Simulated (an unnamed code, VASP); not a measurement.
## One calculation of LaO, two programs

```
O La
1.0
     3.95246    0.00000    0.00000
    -1.97623    3.42293    0.00000
     0.00000    0.00000   27.31047
O La
2 2
Direct
  0.33333 0.66667 0.37011
  0.00000 0.00000 0.44866
  0.66667 0.33333 0.39252
  0.33333 0.66667 0.50596
```

Alike in both runs: task single point; functional PBE; k mesh 12 × 12 × 1; occupations gaussian, width 0.05 eV; no spin polarisation.

|  | VASP | unnamed code |
| --- | --- | --- |
| version | VASP 6.6.1 | unnamed code |
| potentials or method | VASP PAW PBE potentials, release 64 (O, La), cutoff 520 eV | scalar-relativistic, plane waves, PAW |
| valence electrons in the cell | 34 | 34 |

VASP gave:

| Item | Value |
| --- | --- |
| gap on the k mesh at the Fermi level (eV) | none |
| rms of the force components (eV/Å) | 0.222 |

Question: What did the unnamed code give for the same quantities?

Answer: gap on the k mesh at the Fermi level (eV): none; rms of the force components (eV/Å): 0.224.

A gap of «none» marks a metal or a gap that the smearing closes. The unnamed code's warnings: vacuum below fermi, xc potential rough in thin density.

Neither program's run includes spin-orbit coupling.

How long it took:

|  | VASP | unnamed code |
| --- | --- | --- |
| wall time | not given | 8.9 s |
| run on | 1 core | 4 threads |
| processor | AMD EPYC 7R43 (Zen 3) | Intel Xeon Platinum 8488C (Sapphire Rapids) |
| launch command | `mpirun -np 1 vasp_std > vasp.out` | `dft run input.yaml --threads 4 --pin off --max-ram 10240MiB --backend cpu --events-out ev --progress --plain --runs-dir out` |

Each time is that of a single run on a host shared with other jobs, which can slow it. A run may also have computed things that aren't shown. The unnamed code was a development build.
